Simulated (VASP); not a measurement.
Runs of VASP 6.6.1 on PtSe. The structure is that of space group F-43m (No. 216), or close to it. The cells are those of the table. 

```csv
cell,k mesh,gap on the mesh (eV),pressure (GPa),largest force (eV/Å)
"a = 4.208 Å, angles 60.0°, 2 atoms",8 × 8 × 8,none,(a),-
"a = 4.296, b = 4.296, c = 4.210 Å, angles 60.7, 60.7, 61.3°, 2 atoms",7 × 7 × 7,none,-11.2,0.02
"a = 4.296 Å, angles 60.0°, 2 atoms",6 × 6 × 6,none,-11.2,-
"a = 4.296, b = 4.296, c = 4.339 Å, angles 59.7, 59.7, 59.3°, 2 atoms",7 × 7 × 7,none,-11.3,0.01
```

Alike in all rows: task single point; level PBE; potentials or basis VASP PAW PBE potentials, release 64 (Pt, Se); no spin polarisation; cutoff (eV) 500; smearing fermi-dirac 0.05 eV.

Problem. Fill in the values left out.

Solution. (a) -8.8.

Caveats: the cell stands under tension; spin-orbit coupling is left out, which moves the levels of the heavy elements.

A k mesh can miss the band edges, and the runs leave out spin-orbit coupling on Pt, Se.

A gap of «none» marks levels without a gap at the run's occupations.

Run times: 4 timed runs behind this (PBE single point; inputs of 2 atoms) took 8.4 to 22 s of wall time each, on one MPI rank of Intel Xeon 8481C. Launch command: `mpirun -np 1 vasp_std > vasp.out`. The hosts were shared, so the times are rough.
